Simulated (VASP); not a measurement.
# CdS (I4/mmm) in VASP: single point with r2SCAN

Aim: the single point of CdS with r2SCAN.

All numbers are computed with VASP 6.6.1; they aren't measurements. Logs are shortened: lines on timing, memory, paths and dates and some standing lists are left out, and cuts for length are marked.

## Step 1: The cell of the first run

Symmetry: I4/mmm, No. 139, tetragonal system. Conventional cell: a = 3.856 Å, b = 3.856 Å, c = 5.284 Å, α = 90.00°, β = 90.00°, γ = 90.00°. Cd (site symmetry 4/mmm) has 6 S at 2.64 to 2.73 Å within 3.5 Å. S (site symmetry 4/mmm) has 6 Cd at 2.64 to 2.73 Å within 3.5 Å.

## Step 2: Single point, r2SCAN (uniaxial z strain -3.1%)

File POSCAR:

```
CdS
1.0
    0.0000000000      2.7267765442      2.6419737937
    2.7267765442      0.0000000000      2.6419737937
    2.7267765442      2.7267765442      0.0000000000
Cd S
1 1
Direct
    0.0000000000      0.0000000000      0.0000000000
    0.5000000000      0.5000000000      0.5000000000
```

File INCAR.step1:

```
SYSTEM = CdS
  ALGO = Normal
  EDIFF = 1E-5
  ENCUT = 700
  GGA = PE
  GGA_COMPAT = .FALSE.
  ISMEAR = -1
  LASPH = .TRUE.
  LCHARG = .FALSE.
  LREAL = .FALSE.
  LWAVE = .TRUE.
  NBANDS = 20
  NELM = 120
  PREC = Accurate
  SIGMA = 0.02
```

File INCAR.step2:

```
SYSTEM = CdS
  ALGO = Normal
  EDIFF = 1E-6
  ENCUT = 700
  GGA_COMPAT = .FALSE.
  ISIF = 2
  ISMEAR = -1
  ISTART = 1
  LASPH = .TRUE.
  LCHARG = .TRUE.
  LELF = .TRUE.
  LMIXTAU = .TRUE.
  LREAL = .FALSE.
  LVHAR = .TRUE.
  LWAVE = .FALSE.
  METAGGA = R2SCAN
  NBANDS = 20
  NELM = 120
  PREC = Accurate
  SIGMA = 0.02
```

File KPOINTS:

```
k-points
0
G
  8 8 8
  0 0 0
```

Potentials or basis: VASP PAW PBE potentials, release 64 (Cd_sv_GW, S).

Command:

```console
$ cat potpaw_PBE.64/Cd_sv_GW/POTCAR potpaw_PBE.64/S/POTCAR > POTCAR
$ cp INCAR.step1 INCAR
$ mpirun -np 1 vasp_std > vasp.out
$ cp INCAR.step2 INCAR
$ mpirun -np 1 vasp_std > vasp.out
```

OUTCAR:

```text
SYSTEM = CdS
   EDIFF = 1E-6
   ENCUT = 700
   ISIF = 2
   ISMEAR = -1
   ISTART = 1
   LASPH = .TRUE.
   LREAL = .FALSE.
   METAGGA = R2SCAN
   NELM = 120
   PREC = Accurate

 ion  position               nearest neighbor table
   1  0.000  0.000  0.000-   2 2.64   2 2.64   2 2.73   2 2.73   2 2.73   2 2.73
   2  0.500  0.500  0.500-   1 2.64   1 2.64   1 2.73   1 2.73   1 2.73   1 2.73

  LATTYP: Found a body centered tetragonal cell.
 ALAT       =     3.8562443704
 C/A-ratio  =     1.3702315206

  Lattice vectors:

 A1 = (   0.0000000000,  -2.7267765442,  -2.6419737937)
 A2 = (   0.0000000000,   2.7267765442,  -2.6419737937)
 A3 = (   2.7267765442,   0.0000000000,   2.6419737937)

Analysis of symmetry for initial positions (statically):
=====================================================================
 Subroutine PRICEL returns:
 Original cell was already a primitive cell.

 Routine SETGRP: Setting up the symmetry group for a
 body centered tetragonal supercell.

 Subroutine GETGRP returns: Found 16 space group operations
 (whereof 16 operations were pure point group operations)
 out of a pool of 16 trial point group operations.

The static configuration has the point symmetry D_4h.

Analysis of symmetry for dynamics (positions and initial velocities):
=====================================================================
 Subroutine PRICEL returns:
 Original cell was already a primitive cell.

 Routine SETGRP: Setting up the symmetry group for a
 body centered tetragonal supercell.

 Subroutine GETGRP returns: Found 16 space group operations
 (whereof 16 operations were pure point group operations)
 out of a pool of 16 trial point group operations.

The dynamic configuration has the point symmetry D_4h.

 Subroutine INISYM returns: Found 16 space group operations
 (whereof 16 operations are pure point group operations),
 and found     1 'primitive' translations

----------------------------------------------------------------------------------------

                                     Primitive cell

  volume of cell :      39.2878

  direct lattice vectors                    reciprocal lattice vectors
     0.000000000  2.726776544  2.641973794    -0.183366694  0.183366694  0.189252445
     2.726776544  0.000000000  2.641973794     0.183366694 -0.183366694  0.189252445
     2.726776544  2.726776544  0.000000000     0.183366694  0.183366694 -0.189252445

  length of vectors
     3.796753330  3.796753330  3.856244370     0.321034541  0.321034541  0.321034541

[... 79 lines left out ...]
   NELM   =    120;   NELMIN=  2; NELMDL=  0     # of ELM steps
   EDIFF  = 0.1E-05   stopping-criterion for ELM
   LREAL  =      F    real-space projection
   EDIFFG = 0.1E-04   stopping-criterion for IOM
   NSW    =      0    number of steps for IOM
   IBRION =     -1    ionic relax: 0-MD 1-quasi-New 2-CG
   NFREE  =      0    steps in history (QN), initial steepest desc. (CG)
   ISIF   =      2    stress and relaxation
   ISYM   =      2    0-nonsym 1-usesym 2-fastsym
   POTIM  = 0.5000    time-step for ionic-motion
   TEBEG  =    0.0;   TEEND  =   0.0 temperature during run
   PSTRESS=    0.0 pullay stress
   NELECT =      26.0000    total number of electrons
   NUPDOWN=      -1.0000    fix difference up-down
   EMIN   =  10.00;   EMAX   =-10.00  energy-range for DOS
   EFERMI =   0.00;   METHOD = LEGACY
   ISMEAR =    -1;   SIGMA  =   0.02  broadening in eV -4-tet -1-fermi 0-gaus
   EFERMI_NEDOS =   21; number of points for ismear=-14 and -15
   IALGO  =     38    algorithm
   IMIX   =      4    mixing-type and parameters
     AMIX     =   0.40;   BMIX     =  1.00
     AMIX_MAG =   1.60;   BMIX_MAG =  1.00
  volume/ion in A,a.u.               =      19.64       132.56
  Fermi-wavevector in a.u.,A,eV,Ry     =   1.426637  2.695953 27.691835  2.035292
  Thomas-Fermi vector in A             =   2.546892
   LORBIT       =      0    0 simple, 1 ext, 2 COOP (PROOUT), +10 PAW based schemes
   METAGGA = R2SCAN    functional components
   LHFCALC =     F    Hartree Fock is set to
   AEXX    =    0.0000 exact exchange contribution
   IVDW    =     0    specifies the selected vdW correction
   LEPSILON=     F    determine dielectric tensor
   LRPA    =     F    only Hartree local field effects (RPA)
 non-spin polarized calculation
  energy-cutoff  :      700.00
  volume of cell :       39.29
 maximum number of plane-waves:      1679
 NGX is ok and might be reduce to    36

 number of electron      25.9999995 magnetization

 Free energy of the ion-electron system (eV)
  ---------------------------------------------------
  ext. energy  EPLUGINS =         0.00000000
  ---------------------------------------------------
  free energy    TOTEN  =       -29.57194618 eV

  energy without entropy =      -29.57194618  energy(sigma->0) =      -29.57194618

 E-fermi :   5.4039     XC(G=0): -11.3285

 val. band max:        5.1104915816   @ k =   0.5000   0.0000   0.0000
 cond. band min:       5.6684969576   @ k =   0.5000   0.5000   0.0000
 fundamental gap:      0.5580053761
 Fermi energy:         5.4039355469

 k-point     1 :       0.0000    0.0000    0.0000
  band No.  band energies     occupation
      1     -99.4461      2.00000
      2     -59.6134      2.00000
      3     -59.6134      2.00000
      4     -59.6083      2.00000
      5      -8.5543      2.00000
      6      -2.9682      2.00000
[... 541 lines left out ...]
     19      18.3202      0.00000
     20      18.5398      0.00000

 [... further k-points ...]

------------------------ aborting loop because EDIFF is reached ----------------------------------------

  FORCE on cell =-STRESS in cart. coord.  units (eV):
  Direction    XX          YY          ZZ          XY          YZ          ZX
  --------------------------------------------------------------------------------------
  -------------------------------------------------------------------------------------
  Total        0.4404024      0.4404024      1.2344474      0.0000000     -0.0000000      0.0000000
  in kB       17.9598497     17.9598497     50.3414342      0.0000000     -0.0000000      0.0000000
  external PRESSURE =      28.7537112 kB  Pullay stress =       0.0000000 kB

 VOLUME and BASIS-vectors are now :
 -----------------------------------------------------------------------------
  energy-cutoff  :      700.00
  volume of cell :       39.29
      direct lattice vectors                 reciprocal lattice vectors
     0.000000000  2.726776544  2.641973794    -0.183366694  0.183366694  0.189252445
     2.726776544  0.000000000  2.641973794     0.183366694 -0.183366694  0.189252445
     2.726776544  2.726776544  0.000000000     0.183366694  0.183366694 -0.189252445

 POSITION                                       TOTAL-FORCE (eV/Angst)
 -----------------------------------------------------------------------------------
      0.00000      0.00000      0.00000        -0.000000      0.000000      0.000000
      2.72678      2.72678      2.64197         0.000000      0.000000      0.000000
 -----------------------------------------------------------------------------------
    total drift:                               -0.000000      0.000000      0.000000

  FREE ENERGIE OF THE ION-ELECTRON SYSTEM (eV)
  ---------------------------------------------------
  free  energy   TOTEN  =       -29.5719461815 eV

  energy  without entropy=      -29.5719461773  energy(sigma->0) =      -29.57194618
```

OUTCAR.step1:

```text
SYSTEM = CdS
   EDIFF = 1E-5
   ENCUT = 700
   GGA = PE
   ISMEAR = -1
   LASPH = .TRUE.
   LREAL = .FALSE.
[... 773 lines left out ...]
      0.00000      0.00000      0.00000         0.000000      0.000000     -0.000000
      2.72678      2.72678      2.64197         0.000000      0.000000      0.000000
 -----------------------------------------------------------------------------------
    total drift:                               -0.000000      0.000000      0.000000

  FREE ENERGIE OF THE ION-ELECTRON SYSTEM (eV)
  ---------------------------------------------------
  free  energy   TOTEN  =        -5.9156969976 eV

  energy  without entropy=       -5.9155676277  energy(sigma->0) =       -5.91563231
```

OSZICAR.step1:

```text
N       E                     dE             d eps       ncg     rms          rms(c)
DAV:   1     0.487686800659E+03    0.48769E+03   -0.17090E+04  2376   0.206E+03
DAV:   2     0.400719218913E+02   -0.44761E+03   -0.41551E+03  2364   0.628E+02
DAV:   3    -0.472094911865E+01   -0.44793E+02   -0.44126E+02  3572   0.232E+02
DAV:   4    -0.642006761257E+01   -0.16991E+01   -0.16975E+01  3272   0.449E+01
DAV:   5    -0.648289597036E+01   -0.62828E-01   -0.62824E-01  3408   0.899E+00    0.177E+01
DAV:   6    -0.593895196064E+01    0.54394E+00   -0.12098E+00  3760   0.199E+01    0.132E+01
DAV:   7    -0.591945616269E+01    0.19496E-01   -0.38386E-01  3572   0.575E+00    0.564E+00
DAV:   8    -0.591625716510E+01    0.31990E-02   -0.36809E-02  3664   0.367E+00    0.446E-01
DAV:   9    -0.591568232304E+01    0.57484E-03   -0.41133E-03  3544   0.183E+00    0.693E-02
DAV:  10    -0.591570023123E+01   -0.17908E-04   -0.21523E-04  3760   0.201E-01    0.500E-02
DAV:  11    -0.591569699758E+01    0.32337E-05   -0.21411E-05  2688   0.349E-02
   1 F= -.59156970E+01 E0= -.59156323E+01  d E =-.129370E-03
```

It took 4.7 min on 1 thread of Intel Xeon Platinum 8488C (Sapphire Rapids), shared host; peak memory 0.28 GiB.

What came out:

* Free energy: -29.5719 eV
* Pressure: 2.9 GPa
* Band gap on the k mesh: 0.56 eV (least direct gap 2.57 eV)

Levels at points of the mesh, in eV from the valence-band top:
```
           k point  band 11  band 12  band 13  band 14  band 15  band 16
(0.00, 0.00, 0.00)    -1.08    -0.89    -0.89     1.68     9.61     9.61
(0.50, 0.00, 0.00)    -5.16    -0.18     0.00     3.91     6.17     6.53
(0.50, 0.50, 0.00)    -4.66    -2.50    -2.50     0.56     6.16    11.04
(0.50, 0.00, 0.50)    -4.65    -2.55    -2.25     0.73     6.36    10.78
```

Caveat: the cell differs from its parent crystal (uniaxial z strain -3.1%); the structure was generated, so it needn't be the stable form of CdS; semilocal functionals underestimate gaps, and a narrow one can read as zero; the PAW data sets were made with another functional, which shifts forces and pressure a little. A k mesh can miss the band edges.
